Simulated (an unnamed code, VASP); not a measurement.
One calculation of Ag, two programs

```
CELL_PARAMETERS angstrom
3.78167 0.00000 0.00000
-1.89084 3.27502 0.00000
0.00000 0.00000 4.29043
ATOMIC_POSITIONS crystal
Ag 0.22540 0.00000 0.33333
Ag 0.00000 0.22540 0.66667
Ag 0.77460 0.77460 0.00000
```

Alike in both runs: task relaxation of cell and atoms; functional r2SCAN; k mesh 6 × 6 × 4; occupations gaussian, width 0.1 eV; no spin polarisation.

```csv
,VASP,unnamed code
version,VASP 6.6.1,unnamed code
potentials or method,"VASP PAW PBE potentials, release 64 (Ag)","scalar-relativistic, plane waves, PAW"
plane-wave cutoff (eV),600,500
valence electrons in the cell,33,57
```

|  | VASP | unnamed code | unnamed code less VASP |
| --- | --- | --- | --- |
| gap on the k mesh at the Fermi level, each at its own relaxed structure (eV) | none | none | - |
| relaxed volume (Å³/atom) | 17.55 | 17.52 | -0.027 |
| relaxed length of the cell vector where the two differ most in proportion (Å) | 2.910 | 2.905 | -0.0057 |

VASP's potentials were made for PBE, not for r2SCAN. A gap of «none» marks a metal or a gap that the smearing closes. VASP's potentials hold 33 valence electrons a cell and the unnamed code's 57, so a difference there can come from the potentials and not from the codes.

The k mesh is coarse, so the values compare programs but aren't converged.
